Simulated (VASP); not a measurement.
# ZnF2 (P4_2/mnm) in VASP: single point with r2SCAN

Aim: the single point of ZnF2 with r2SCAN.

Program: VASP 6.6.1. These are calculated values, not measurements. Logs are shortened: lines on timing, memory, paths and dates and some standing lists are left out, and cuts for length are marked.

## 1. The cell of the first run

The structure is tetragonal, space group P4_2/mnm (No. 136). The conventional cell has a = 4.719 Å, b = 4.719 Å, c = 3.129 Å, α = 90.00°, β = 90.00°, γ = 90.00°. Within 2.7 Å of Zn (site symmetry mmm) lie 6 F at 2.03 to 2.04 Å. F (site symmetry m2m) has 3 Zn at 2.03 to 2.04 Å and 1 F at 2.62 Å within 2.7 Å.

## 2. Single point, r2SCAN

Input file POSCAR:

```
ZnF2
1.0
    4.7186673915      0.0000000000      0.0000000000
    0.0000000000      4.7186673915      0.0000000000
    0.0000000000      0.0000000000      3.1290455511
Zn F
2 4
Direct
    0.0000000000      0.0000000000      0.0000000000
    0.5000000000      0.5000000000      0.5000000000
    0.3038666092      0.3038666092      0.0000000000
    0.1961333908      0.8038666092      0.5000000000
    0.6961333908      0.6961333908      0.0000000000
    0.8038666092      0.1961333908      0.5000000000
```

Input file INCAR.step1:

```
ALGO = Normal
EDIFF = 1E-5
ENCUT = 660
GGA = PE
GGA_COMPAT = F
ISMEAR = 0
LASPH = T
LCHARG = F
LREAL = F
LWAVE = T
NBANDS = 35
NELM = 120
PREC = Accurate
SIGMA = 0.02
```

Input file INCAR.step2:

```
ALGO = Normal
EDIFF = 1E-6
ENCUT = 660
GGA_COMPAT = F
ISIF = 2
ISMEAR = 0
ISTART = 1
LASPH = T
LCHARG = F
LMIXTAU = T
LREAL = F
LWAVE = F
METAGGA = R2SCAN
NBANDS = 35
NELM = 120
PREC = Accurate
SIGMA = 0.02
```

Input file KPOINTS:

```
k-points
0
Gamma
  6 6 8
```

Potentials or basis: VASP PAW PBE potentials, release 64 (Zn, F).

Launch:

```
$ cat potpaw_PBE.64/Zn/POTCAR potpaw_PBE.64/F/POTCAR > POTCAR
$ cp INCAR.step1 INCAR
$ mpirun -np 1 vasp_std > vasp.out
$ cp INCAR.step2 INCAR
$ mpirun -np 1 vasp_std > vasp.out
```

OUTCAR:

```text
EDIFF = 1E-6
   ENCUT = 660
   ISIF = 2
   ISMEAR = 0
   ISTART = 1
   LASPH = T
   LREAL = F
   METAGGA = R2SCAN
   NELM = 120
   PREC = Accurate

 ion  position               nearest neighbor table
   1  0.000  0.000  0.000-   3 2.03   5 2.03   4 2.04   6 2.04   4 2.04   6 2.04
   2  0.500  0.500  0.500-   4 2.03   6 2.03   5 2.04   3 2.04   3 2.04   5 2.04
   3  0.304  0.304  0.000-   1 2.03   2 2.04   2 2.04
   4  0.196  0.804  0.500-   2 2.03   1 2.04   1 2.04
   5  0.696  0.696  0.000-   1 2.03   2 2.04   2 2.04
   6  0.804  0.196  0.500-   2 2.03   1 2.04   1 2.04

  LATTYP: Found a simple tetragonal cell.
 ALAT       =     4.7186673915
 C/A-ratio  =     0.6631205998

  Lattice vectors:

 A1 = (   4.7186673915,   0.0000000000,   0.0000000000)
 A2 = (   0.0000000000,   4.7186673915,   0.0000000000)
 A3 = (   0.0000000000,   0.0000000000,   3.1290455511)

Analysis of symmetry for initial positions (statically):
=====================================================================
 Subroutine PRICEL returns:
 Original cell was already a primitive cell.

 Routine SETGRP: Setting up the symmetry group for a
 simple tetragonal supercell.

 Subroutine GETGRP returns: Found 16 space group operations
 (whereof  8 operations were pure point group operations)
 out of a pool of 16 trial point group operations.

The static configuration has the point symmetry D_2h.
 The point group associated with its full space group is D_4h.

Analysis of symmetry for dynamics (positions and initial velocities):
=====================================================================
 Subroutine PRICEL returns:
 Original cell was already a primitive cell.

 Routine SETGRP: Setting up the symmetry group for a
 simple tetragonal supercell.

 Subroutine GETGRP returns: Found 16 space group operations
 (whereof  8 operations were pure point group operations)
 out of a pool of 16 trial point group operations.

The dynamic configuration has the point symmetry D_2h.
 The point group associated with its full space group is D_4h.

 Subroutine INISYM returns: Found 16 space group operations
 (whereof  8 operations are pure point group operations),
 and found     1 'primitive' translations

----------------------------------------------------------------------------------------

                                     Primitive cell

  volume of cell :      69.6708
[... 93 lines left out ...]
   LSORBIT =      F    spin-orbit coupling
   LASPH  =      T    aspherical Exc in radial PAW
   ENCUT  =  660.0 eV  48.51 Ry    6.96 a.u.   9.88  9.88  6.55*2*pi/ulx,y,z
   NELM   =    120;   NELMIN=  2; NELMDL=  0     # of ELM steps
   EDIFF  = 0.1E-05   stopping-criterion for ELM
   LREAL  =      F    real-space projection
   EDIFFG = 0.1E-04   stopping-criterion for IOM
   NSW    =      0    number of steps for IOM
   IBRION =     -1    ionic relax: 0-MD 1-quasi-New 2-CG
   NFREE  =      0    steps in history (QN), initial steepest desc. (CG)
   ISIF   =      2    stress and relaxation
   ISYM   =      2    0-nonsym 1-usesym 2-fastsym
   POTIM  = 0.5000    time-step for ionic-motion
   TEBEG  =    0.0;   TEEND  =   0.0 temperature during run
   PSTRESS=    0.0 pullay stress
   NELECT =      52.0000    total number of electrons
   NUPDOWN=      -1.0000    fix difference up-down
   EMIN   =  10.00;   EMAX   =-10.00  energy-range for DOS
   EFERMI =   0.00;   METHOD = LEGACY
   ISMEAR =     0;   SIGMA  =   0.02  broadening in eV -4-tet -1-fermi 0-gaus
   EFERMI_NEDOS =   21; number of points for ismear=-14 and -15
   IALGO  =     38    algorithm
   IMIX   =      4    mixing-type and parameters
     AMIX     =   0.40;   BMIX     =  1.00
     AMIX_MAG =   1.60;   BMIX_MAG =  1.00
  volume/ion in A,a.u.               =      11.61        78.36
  Fermi-wavevector in a.u.,A,eV,Ry     =   1.484998  2.806238 30.003809  2.205218
  Thomas-Fermi vector in A             =   2.598464
   LORBIT       =      0    0 simple, 1 ext, 2 COOP (PROOUT), +10 PAW based schemes
   METAGGA = R2SCAN    functional components
   LHFCALC =     F    Hartree Fock is set to
   AEXX    =    0.0000 exact exchange contribution
   IVDW    =     0    specifies the selected vdW correction
   LEPSILON=     F    determine dielectric tensor
   LRPA    =     F    only Hartree local field effects (RPA)
 non-spin polarized calculation
 Gauss-broadening in eV      SIGMA  =   0.02
  energy-cutoff  :      660.00
  volume of cell :       69.67
 maximum number of plane-waves:      2708
 NGX is ok and might be reduce to    40

 number of electron      52.0000003 magnetization

 Free energy of the ion-electron system (eV)
  ---------------------------------------------------
  ext. energy  EPLUGINS =         0.00000000
  ---------------------------------------------------
  free energy    TOTEN  =       -45.68777683 eV

  energy without entropy =      -45.68777683  energy(sigma->0) =      -45.68777683

 E-fermi :  -1.6198     XC(G=0): -10.9265

 val. band max:       -1.7064715743   @ k =   0.0000   0.0000   0.0000
 cond. band min:       2.5243315502   @ k =   0.0000   0.0000   0.0000
 fundamental gap:      4.2308031245
 Fermi energy:        -1.6198240844

 k-point     1 :       0.0000    0.0000    0.0000
  band No.  band energies     occupation
      1     -24.7674      2.00000
      2     -24.0360      2.00000
      3     -24.0360      2.00000
      4     -24.0046      2.00000
      5      -7.9158      2.00000
      6      -7.0964      2.00000
[... 901 lines left out ...]
     34      13.3627      0.00000
     35      15.4894      0.00000

 [... further k-points ...]
[... 5 lines left out ...]
  --------------------------------------------------------------------------------------
  -------------------------------------------------------------------------------------
  Total       -0.2405642     -0.2405642     -0.0924700     -0.0000000      0.0000000      0.0000000
  in kB       -5.5321122     -5.5321122     -2.1264787     -0.0000000      0.0000000      0.0000000
  external PRESSURE =      -4.3969011 kB  Pullay stress =       0.0000000 kB

 VOLUME and BASIS-vectors are now :
 -----------------------------------------------------------------------------
  energy-cutoff  :      660.00
  volume of cell :       69.67
      direct lattice vectors                 reciprocal lattice vectors
     4.718667392  0.000000000  0.000000000     0.211924240  0.000000000  0.000000000
     0.000000000  4.718667392  0.000000000     0.000000000  0.211924240  0.000000000
     0.000000000  0.000000000  3.129045551     0.000000000  0.000000000  0.319586271

 POSITION                                       TOTAL-FORCE (eV/Angst)
 -----------------------------------------------------------------------------------
      0.00000      0.00000      0.00000         0.000000      0.000000     -0.000000
      2.35933      2.35933      1.56452         0.000000      0.000000     -0.000000
      1.43385      1.43385      0.00000        -0.031011     -0.031011      0.000000
      0.92549      3.79318      1.56452         0.031011     -0.031011      0.000000
      3.28482      3.28482      0.00000         0.031011      0.031011     -0.000000
      3.79318      0.92549      1.56452        -0.031011      0.031011     -0.000000
 -----------------------------------------------------------------------------------
    total drift:                                0.000000      0.000000      0.000000

  FREE ENERGIE OF THE ION-ELECTRON SYSTEM (eV)
  ---------------------------------------------------
  free  energy   TOTEN  =       -45.6877768280 eV

  energy  without entropy=      -45.6877768280  energy(sigma->0) =      -45.68777683
```

OUTCAR.step1:

```text
EDIFF = 1E-5
   ENCUT = 660
   GGA = PE
   ISMEAR = 0
[... 1152 lines left out ...]
      1.43385      1.43385      0.00000        -0.053325     -0.053325      0.000000
      0.92549      3.79318      1.56452         0.053325     -0.053325      0.000000
      3.28482      3.28482      0.00000         0.053325      0.053325     -0.000000
      3.79318      0.92549      1.56452        -0.053325      0.053325     -0.000000
 -----------------------------------------------------------------------------------
    total drift:                                0.000000      0.000000      0.000000

  FREE ENERGIE OF THE ION-ELECTRON SYSTEM (eV)
  ---------------------------------------------------
  free  energy   TOTEN  =       -23.1825201025 eV

  energy  without entropy=      -23.1825201025  energy(sigma->0) =      -23.18252010
```

OSZICAR.step1:

```text
N       E                     dE             d eps       ncg     rms          rms(c)
DAV:   1     0.671702796919E+03    0.67170E+03   -0.30976E+04  3564   0.241E+03
DAV:   2     0.577002232980E+02   -0.61400E+03   -0.57349E+03  3703   0.564E+02
DAV:   3    -0.236538105901E+02   -0.81354E+02   -0.80431E+02  3825   0.200E+02
DAV:   4    -0.259243226703E+02   -0.22705E+01   -0.22639E+01  4133   0.349E+01
DAV:   5    -0.259399282333E+02   -0.15606E-01   -0.15602E-01  4016   0.304E+00    0.141E+01
DAV:   6    -0.231147132988E+02    0.28252E+01   -0.59523E+00  5046   0.419E+01    0.847E+00
DAV:   7    -0.232137867063E+02   -0.99073E-01   -0.20024E+00  3671   0.954E+00    0.518E+00
DAV:   8    -0.232249060240E+02   -0.11119E-01   -0.42139E-01  5255   0.128E+01    0.154E+00
DAV:   9    -0.231802046194E+02    0.44701E-01   -0.16199E-01  5392   0.136E+01    0.346E-01
DAV:  10    -0.231827158466E+02   -0.25112E-02   -0.28888E-02  3997   0.163E+00    0.196E-01
DAV:  11    -0.231824624822E+02    0.25336E-03   -0.18497E-03  5163   0.531E-01    0.547E-02
DAV:  12    -0.231825133612E+02   -0.50879E-04   -0.23086E-04  4133   0.423E-01    0.247E-02
DAV:  13    -0.231825197812E+02   -0.64199E-05   -0.18468E-04  3860   0.102E-01    0.842E-03
DAV:  14    -0.231825201025E+02   -0.32134E-06   -0.78354E-06  1911   0.477E-02
   1 F= -.23182520E+02 E0= -.23182520E+02  d E =-.569217E-19
```

Run time: 7.6 min. Hardware: 1 thread of Intel Xeon 8259CL, shared host; peak memory 0.3 GiB.

Results:

```yaml
Free_energy: -45.6878 eV
Pressure: -0.4 GPa
Largest_force: 0.044 eV/Å
Band_gap_on_the_k_mesh: 4.23 eV
```

Forces in eV/Å, atoms in the order of the input:
```
Zn   0.000  0.000  0.000
Zn   0.000  0.000  0.000
F   -0.031 -0.031  0.000
F    0.031 -0.031  0.000
F    0.031  0.031  0.000
F   -0.031  0.031  0.000
```

Stress tensor (GPa, compression positive):
```
-0.55  0.00  0.00
 0.00 -0.55  0.00
 0.00  0.00 -0.21
```

Caveat: the PAW data sets were made with another functional, which shifts forces and pressure a little.
